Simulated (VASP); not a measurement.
The system is SnGe7.

```xyz
8
Lattice="4.2073 0.0000 0.0000 0.0000 4.2073 0.0000 0.0000 0.0000 11.6260" Properties=species:S:1:pos:R:3 pbc="T T T"
Sn    0.0000    0.0000    0.0000
Ge    2.1037    2.1037    8.6146
Ge    0.0000    2.1037    7.2050
Ge    2.1037    2.1037    3.0114
Ge    2.1037    0.0000    4.4210
Ge    2.1037    0.0000   10.0130
Ge    0.0000    2.1037    1.6130
Ge    0.0000    0.0000    5.8130
```

* Program: VASP 6.6.1
* Task: relaxation of cell and atoms
* Functional: PBE
* Potentials or basis: VASP PAW PBE potentials, release 64 (Sn_d, Ge_d)
* Cutoff: 600 eV
* k mesh: 8 × 8 × 4
* Occupations: gaussian, width 0.1 eV
* Spin: no spin polarisation

At the start: pressure -0.7 GPa; volume 25.72 Å³/atom.

Question: How do energy, volume and symmetry change on relaxing?

Answer: Over 13 steps the energy falls by 2.8 meV/atom and the volume is 25.40 Å³/atom (-1.2 %); space group P-4m2 (No. 115, to 0.1 Å) before and after.

Step by step:
```tsv
step	energy change (eV)	largest force (eV/Å)	pressure (GPa)	volume (Å³)
1	0.0000	0.0894	-0.69	205.80
2	-0.0162	0.0404	0.16	202.52
3	-0.0166	0.0303	0.34	201.89
4	-0.0213	0.0288	0.12	202.68
5	-0.0219	0.0287	0.03	203.03
6	-0.0219	0.0288	0.01	203.08
7	-0.0219	0.0289	0.01	203.10
8	-0.0220	0.0120	0.05	203.15
9	-0.0220	0.0191	0.04	203.19
10	-0.0220	0.0193	-0.07	203.36
11	-0.0220	0.0192	-0.03	203.24
12	-0.0221	0.0108	-0.03	203.24
13	-0.0221	0.0046	-0.04	203.23
```

Final structure:
```xyz
8
Lattice="4.1542 0.0000 0.0000 0.0000 4.1542 0.0000 0.0000 0.0000 11.7763" Properties=species:S:1:pos:R:3 pbc="T T T"
Sn    0.0000    0.0000    0.0000
Ge    2.0771    2.0771    8.7310
Ge    0.0000    2.0771    7.3080
Ge    2.0771    2.0771    3.0453
Ge    2.0771    0.0000    4.4683
Ge    2.0771    0.0000   10.1456
Ge    0.0000    2.0771    1.6307
Ge    0.0000    0.0000    5.8882
```

The PBE cell relaxation behind this (8 atoms in its input) took 49 min of wall time on 4 MPI ranks of virtual AMD Turin. Command: `mpirun -np 4 vasp_std > vasp.out`. The host was shared with other jobs.
